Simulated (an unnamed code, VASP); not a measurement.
# One calculation of Zn, two programs

```xyz
2
Lattice="2.5492 0.0000 0.0000 -1.2746 2.2076 0.0000 0.0000 0.0000 4.8662" Properties=species:S:1:pos:R:3 pbc="T T T"
Zn    0.0000    1.4718    1.2166
Zn    1.2746    0.7359    3.6497
```

Alike in both runs: functional LDA; k mesh 15 × 15 × 8; occupations fermi-dirac, width 0.15 eV; no spin polarisation.

The unnamed code relaxed the structure, and its values are those at the end. VASP's run is a single point on that final structure, the one shown.

```csv
,VASP,unnamed code
version,VASP 6.6.1,unnamed code
potentials or method,"VASP PAW LDA potentials, release 64 (Zn), cutoff 520 eV","scalar-relativistic, plane waves, PAW"
valence electrons in the cell,24,24
```

|  | VASP | unnamed code | unnamed code less VASP |
| --- | --- | --- | --- |
| gap on the k mesh at the Fermi level (eV) | none | none | - |
| pressure (GPa) | 1.1 | 0.0 | -1.06 |

LDA's correlation is that of Perdew and Zunger in VASP and of Perdew and Wang (1992) in the unnamed code. A gap of «none» marks a metal or a gap that the smearing closes.

Cost of the runs:

- unnamed code: 7 s of wall time on 4 threads of an Arm Neoverse V1, started by `dft run input.yaml --threads 4 --pin off --max-ram 10240MiB --backend cpu --events-out ev --progress --plain --runs-dir out`.

Each run was timed once on a host shared with other jobs, which can slow it. The unnamed code's time covers its whole relaxation, of 4 steps. The unnamed code was a development build.
